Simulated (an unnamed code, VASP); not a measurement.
# Two plane-wave programs on AlGaN2

```
Al Ga N
1.0
    -3.11529    0.00000    0.00000
     0.00000   -3.11529    0.00000
     0.00000   -0.31153   13.15299
Al Ga N
3 3 6
Cartesian
  -1.5576 -1.5576 1.6226
  -1.5576 -1.5576 6.0070
  -1.5576 -1.5576 10.3913
  -3.1153 -3.1153 3.8148
  -3.1153 -3.1153 8.1991
  -3.1153 -3.1153 12.5835
  -1.5576 -3.1153 2.6751
  -1.5576 -3.1153 7.0594
  -1.5576 -3.1153 11.4438
  0.0000 -1.5576 0.5702
  0.0000 -1.5576 4.9545
  0.0000 -1.5576 9.3388
```

Alike in both runs: task single point; functional LDA; k mesh 7 × 7 × 2; occupations gaussian, width 0.05 eV; no spin polarisation.

|  | VASP | unnamed code |
| --- | --- | --- |
| version | VASP 6.6.1 | unnamed code |
| potentials or method | VASP PAW LDA potentials, release 64 (Al, Ga_d, N) | scalar-relativistic, plane waves, PAW |
| plane-wave cutoff (eV) | 600 | 420 |
| valence electrons in the cell | 78 | 78 |

```tsv
	VASP	unnamed code	unnamed code less VASP
gap on the k mesh at the Fermi level (eV)	3.02	3.01	-0.010
least direct gap on the mesh (eV)	3.02	3.01	-0.010
pressure (GPa)	3.4	2.6	-0.79
traceless stress, the component that is largest in VASP (GPa)	7.77	7.64	-0.136
rms of the force components (eV/Å)	1.216	1.195	-0.0210
```

LDA's correlation is that of Perdew and Zunger in VASP and of Perdew and Wang (1992) in the unnamed code. Atom by atom the forces differ by 0.024 eV/Å (rms over components).

Time and hardware:

- unnamed code: 17 s of wall time on 2 threads of an Intel Xeon at 2.5 GHz (Skylake/Cascade Lake), started by `dft run input.yaml --threads 2 --pin off --max-ram 5120MiB --backend cpu --events-out ev --progress --plain --runs-dir out`.

Each run was timed once on a host shared with other jobs, which can slow it. A time includes anything else that the run computed. The unnamed code was a development build. These times show the scale of the cost.
